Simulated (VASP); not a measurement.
# MgS (I-4m2) in VASP: further runs

MgS is run at these levels: PBEsol; tasks: relaxation of the atoms.

Everything below comes from runs of VASP 6.6.1. Logs are shortened: lines on timing, memory, paths and dates and some standing lists are left out, and cuts for length are marked.

## (1) The cell of the first run

The structure is tetragonal, space group I-4m2 (No. 119). Conventional cell: a = 3.956 Å, b = 3.956 Å, c = 5.709 Å, α = 90.00°, β = 90.00°, γ = 90.00°. Mg (site symmetry -4m2) has 4 S at 2.44 Å within 3.2 Å. S (site symmetry -4m2) has 4 Mg at 2.44 Å within 3.2 Å.

## (2) Relaxation of the atoms, PBEsol (strained cell)

The input, INCAR:

```
SYSTEM = MgS
PREC = Accurate
ENCUT = 520
EDIFF = 1E-7
ISMEAR = 0
SIGMA = 0.02
LREAL = .False.
LASPH = .True.
NELM = 120
ALGO = Normal
ISIF = 2
LWAVE = .False.
LCHARG = .False.
GGA = PS
IBRION = 2
NSW = 60
EDIFFG = -0.002
GGA_COMPAT = .False.
NELMIN = 4
```

The input, KPOINTS:

```
regular mesh
0
Gamma
  6 6 6
  0 0 0
```

The input, POSCAR:

```
MgS
1.0
    0.0000000000      2.7974445212      2.8545521872
    2.7974445212      0.0000000000      2.8545521872
    2.7974445212      2.7974445212      0.0000000000
Mg S
1 1
Direct
    0.0000000000      0.0000000000      0.0000000000
    0.2500000000      0.2500000000      0.2500000000
```

Potentials or basis: VASP PAW PBE potentials, release 64 (Mg, S).

Launch:

```
cat potpaw_PBE.64/Mg/POTCAR potpaw_PBE.64/S/POTCAR > POTCAR
mpirun -np 1 vasp_std > vasp.out
```

OUTCAR:

```text
SYSTEM = MgS
   PREC = Accurate
   ENCUT = 520
   EDIFF = 1E-7
   ISMEAR = 0
   LREAL = .False.
   LASPH = .True.
   NELM = 120
   ISIF = 2
   GGA = PS
   IBRION = 2
   NSW = 60
   EDIFFG = -0.002
   NELMIN = 4

 ion  position               nearest neighbor table
   1  0.000  0.000  0.000-   2 2.44   2 2.44   2 2.44   2 2.44
   2  0.250  0.250  0.250-   1 2.44   1 2.44   1 2.44   1 2.44

  LATTYP: Found a body centered tetragonal cell.
 ALAT       =     3.9561839819
 C/A-ratio  =     1.4430836383

  Lattice vectors:

 A1 = (  -2.7974445212,   0.0000000000,   2.8545521872)
 A2 = (   2.7974445212,   0.0000000000,   2.8545521872)
 A3 = (   0.0000000000,   2.7974445212,  -2.8545521872)

Analysis of symmetry for initial positions (statically):
=====================================================================
 Subroutine PRICEL returns:
 Original cell was already a primitive cell.

 Routine SETGRP: Setting up the symmetry group for a
 body centered tetragonal supercell.

 Subroutine GETGRP returns: Found  8 space group operations
 (whereof  8 operations were pure point group operations)
 out of a pool of 16 trial point group operations.

The static configuration has the point symmetry D_2d.

Analysis of symmetry for dynamics (positions and initial velocities):
=====================================================================
 Subroutine PRICEL returns:
 Original cell was already a primitive cell.

 Routine SETGRP: Setting up the symmetry group for a
 body centered tetragonal supercell.

 Subroutine GETGRP returns: Found  8 space group operations
 (whereof  8 operations were pure point group operations)
 out of a pool of 16 trial point group operations.

The dynamic configuration has the point symmetry D_2d.

 Subroutine INISYM returns: Found  8 space group operations
 (whereof  8 operations are pure point group operations),
 and found     1 'primitive' translations

----------------------------------------------------------------------------------------

                                     Primitive cell

  volume of cell :      44.6777

  direct lattice vectors                    reciprocal lattice vectors
     0.000000000  2.797444521  2.854552187    -0.178734554  0.178734554  0.175158823
[... 87 lines left out ...]
   LREAL  =      F    real-space projection
   EDIFFG = -.2E-02   stopping-criterion for IOM
   NSW    =     60    number of steps for IOM
   IBRION =      2    ionic relax: 0-MD 1-quasi-New 2-CG
   NFREE  =      1    steps in history (QN), initial steepest desc. (CG)
   ISIF   =      2    stress and relaxation
   ISYM   =      2    0-nonsym 1-usesym 2-fastsym
   POTIM  = 0.5000    time-step for ionic-motion
   TEBEG  =    0.0;   TEEND  =   0.0 temperature during run
   PSTRESS=    0.0 pullay stress
   NELECT =       8.0000    total number of electrons
   NUPDOWN=      -1.0000    fix difference up-down
   EMIN   =  10.00;   EMAX   =-10.00  energy-range for DOS
   EFERMI =   0.00;   METHOD = LEGACY
   ISMEAR =     0;   SIGMA  =   0.02  broadening in eV -4-tet -1-fermi 0-gaus
   EFERMI_NEDOS =   21; number of points for ismear=-14 and -15
   IALGO  =     38    algorithm
   IMIX   =      4    mixing-type and parameters
     AMIX     =   0.40;   BMIX     =  1.00
     AMIX_MAG =   1.60;   BMIX_MAG =  1.00
  volume/ion in A,a.u.               =      22.34       150.75
  Fermi-wavevector in a.u.,A,eV,Ry     =   0.922730  1.743706 11.584410  0.851430
  Thomas-Fermi vector in A             =   2.048289
   LORBIT       =      0    0 simple, 1 ext, 2 COOP (PROOUT), +10 PAW based schemes
   GGA     = PS    functional components
   LHFCALC =     F    Hartree Fock is set to
   AEXX    =    0.0000 exact exchange contribution
   IVDW    =     0    specifies the selected vdW correction
   LEPSILON=     F    determine dielectric tensor
   LRPA    =     F    only Hartree local field effects (RPA)
 conjugate gradient relaxation of ions
 non-spin polarized calculation
 Gauss-broadening in eV      SIGMA  =   0.02
  energy-cutoff  :      520.00
  volume of cell :       44.68
 maximum number of plane-waves:      1243
 NGX is ok and might be reduce to    30

 number of electron       8.0000001 magnetization

 Free energy of the ion-electron system (eV)
  ---------------------------------------------------
  ext. energy  EPLUGINS =         0.00000000
  ---------------------------------------------------
  free energy    TOTEN  =        -8.91555654 eV

  energy without entropy =       -8.91555654  energy(sigma->0) =       -8.91555654

 E-fermi :   1.1995     XC(G=0):  -8.6367

 val. band max:        1.1185238703   @ k =   0.0000   0.0000   0.0000
 cond. band min:       4.4696313093   @ k =   0.0000   0.0000   0.0000
 fundamental gap:      3.3511074390
 Fermi energy:         1.1994918543

 k-point     1 :       0.0000    0.0000    0.0000
  band No.  band energies     occupation
      1     -10.2215      2.00000
      2       1.0633      2.00000
      3       1.1185      2.00000
      4       1.1185      2.00000
      5       4.4696      0.00000
      6       8.9994      0.00000
      7       9.0200      0.00000
      8       9.0200      0.00000
[... 243 lines left out ...]
 k-point    24 :       0.5000   -0.0000    0.3333
  band No.  band energies     occupation
      1      -9.3272      2.00000
      2      -1.5685      2.00000
      3      -0.3400      2.00000
      4       0.1611      2.00000
      5       5.5133      0.00000
      6       7.3861      0.00000
      7      10.5968      0.00000
      8      11.4615      0.00000

 [... further k-points ...]

------------------------ aborting loop because EDIFF is reached ----------------------------------------

  FORCE on cell =-STRESS in cart. coord.  units (eV):
  Direction    XX          YY          ZZ          XY          YZ          ZX
  --------------------------------------------------------------------------------------
  -------------------------------------------------------------------------------------
  Total        0.1792126      0.1792126      0.0649187      0.0000000      0.0000000      0.0000000
  in kB        6.4267004      6.4267004      2.3280338      0.0000000      0.0000000      0.0000000
  external PRESSURE =       5.0604782 kB  Pullay stress =       0.0000000 kB

 VOLUME and BASIS-vectors are now :
 -----------------------------------------------------------------------------
  energy-cutoff  :      520.00
  volume of cell :       44.68
      direct lattice vectors                 reciprocal lattice vectors
     0.000000000  2.797444521  2.854552187    -0.178734554  0.178734554  0.175158823
     2.797444521  0.000000000  2.854552187     0.178734554 -0.178734554  0.175158823
     2.797444521  2.797444521  0.000000000     0.178734554  0.178734554 -0.175158823

 POSITION                                       TOTAL-FORCE (eV/Angst)
 -----------------------------------------------------------------------------------
      0.00000      0.00000      0.00000         0.000000      0.000000      0.000000
      1.39872      1.39872      1.42728        -0.000000     -0.000000     -0.000000
 -----------------------------------------------------------------------------------
    total drift:                                0.000000      0.000000      0.000000

  FREE ENERGIE OF THE ION-ELECTRON SYSTEM (eV)
  ---------------------------------------------------
  free  energy   TOTEN  =        -8.9155565356 eV

  energy  without entropy=       -8.9155565356  energy(sigma->0) =       -8.91555654

 reached required accuracy - stopping structural energy minimisation
```

CONTCAR:

```text
MgS
   1.00000000000000
     0.0000000000000000    2.7974445212000001    2.8545521871999999
     2.7974445212000001    0.0000000000000000    2.8545521871999999
     2.7974445212000001    2.7974445212000001    0.0000000000000000
  Mg              S
     1     1
Direct
     0.0000000000000000    0.0000000000000000    0.0000000000000000
     0.2500000000000000    0.2500000000000000    0.2500000000000000

  0.00000000E+00  0.00000000E+00  0.00000000E+00
  0.00000000E+00  0.00000000E+00  0.00000000E+00
```

Wall time 14 s (1 thread of Intel Xeon 8481C, shared host); peak memory 0.17 GiB.

Results:

| Item | Value |
| --- | --- |
| Free energy | -8.9156 eV |
| Pressure after relaxing | 0.5 GPa |
| Band gap on the k mesh | 3.35 eV |

Final structure:
```cif
data_structure
_symmetry_space_group_name_H-M 'P 1'
_symmetry_Int_Tables_number 1
_cell_length_a 3.9968
_cell_length_b 3.9968
_cell_length_c 3.9562
_cell_angle_alpha 60.335
_cell_angle_beta 60.335
_cell_angle_gamma 59.329
_cell_volume 44.68
loop_
_atom_site_label
_atom_site_type_symbol
_atom_site_fract_x
_atom_site_fract_y
_atom_site_fract_z
_atom_site_occupancy
Mg1 Mg 0.00000 0.00000 0.00000 1
S1 S 0.25000 0.25000 0.25000 1
```

Levels at points of the mesh, in eV from the valence-band top:
| k point | band 2 | band 3 | band 4 | band 5 | band 6 | band 7 |
| --- | --- | --- | --- | --- | --- | --- |
| (0.00, 0.00, 0.00) | -0.06 | 0.00 | 0.00 | 3.35 | 7.88 | 7.90 |
| (0.50, 0.00, 0.00) | -3.26 | -0.41 | -0.30 | 5.02 | 7.45 | 7.64 |
| (0.50, 0.50, 0.00) | -2.98 | -1.02 | -1.02 | 3.71 | 5.64 | 11.00 |
| (0.50, 0.00, 0.50) | -2.88 | -1.12 | -1.11 | 3.66 | 5.50 | 11.23 |

Caveat: the cell differs from its parent crystal (strained cell); the PAW data sets were made with another functional, which shifts forces and pressure a little.

## (3) Relaxation of the atoms, PBEsol (strained cell)

The input, INCAR:

```
PREC = Accurate
ENCUT = 520
EDIFF = 1E-7
ISMEAR = 0
SIGMA = 0.02
LREAL = F
LASPH = T
NELM = 120
ALGO = Normal
ISIF = 2
LWAVE = F
LCHARG = F
GGA = PS
IBRION = 2
NSW = 60
EDIFFG = -0.002
GGA_COMPAT = F
NELMIN = 4
```

The input, KPOINTS:

```
Automatic mesh
0
Gamma
  6 6 6
```

The input, POSCAR:

```
MgS
1.0
    0.0000000000      2.7974445212      2.8660944701
    2.7974445212      0.0000000000      2.8660944701
    2.7974445212      2.7974445212      0.0000000000
Mg S
1 1
Direct
    0.0000000000      0.0000000000      0.0000000000
    0.2500000000      0.2500000000      0.2500000000
```

Potentials or basis: VASP PAW PBE potentials, release 64 (Mg, S).

Launch:

```
cat potpaw_PBE.64/Mg/POTCAR potpaw_PBE.64/S/POTCAR > POTCAR
mpirun -np 1 vasp_std > vasp.out
```

Wall time 13 s (1 thread of Intel Xeon 8481C, shared host); peak memory 0.17 GiB.

The run converged. Its results:

| Item | Value |
| --- | --- |
| Free energy | -8.9157 eV |
| Pressure after relaxing | 0.3 GPa |
| Band gap on the k mesh | 3.33 eV |

Stress tensor (GPa, compression positive):
```
 0.43  0.00  0.00
 0.00  0.43  0.00
 0.00  0.00 -0.08
```

Final structure:
```
CELL_PARAMETERS angstrom
0.00000 2.79744 2.86609
2.79744 0.00000 2.86609
2.79744 2.79744 0.00000
ATOMIC_POSITIONS crystal
Mg 0.00000 0.00000 0.00000
S 0.25000 0.25000 0.25000
```

Levels at points of the mesh, in eV from the valence-band top:
| k point | band 2 | band 3 | band 4 | band 5 | band 6 | band 7 |
| --- | --- | --- | --- | --- | --- | --- |
| (0.00, 0.00, 0.00) | -0.07 | 0.00 | 0.00 | 3.33 | 7.86 | 7.89 |
| (0.50, 0.00, 0.00) | -3.25 | -0.42 | -0.29 | 5.00 | 7.43 | 7.65 |
| (0.50, 0.50, 0.00) | -2.98 | -1.01 | -1.01 | 3.72 | 5.65 | 10.92 |
| (0.50, 0.00, 0.50) | -2.87 | -1.13 | -1.12 | 3.66 | 5.48 | 11.20 |

Caveat: the cell differs from its parent crystal (strained cell); the PAW data sets were made with another functional, which shifts forces and pressure a little. A k mesh can miss the band edges.
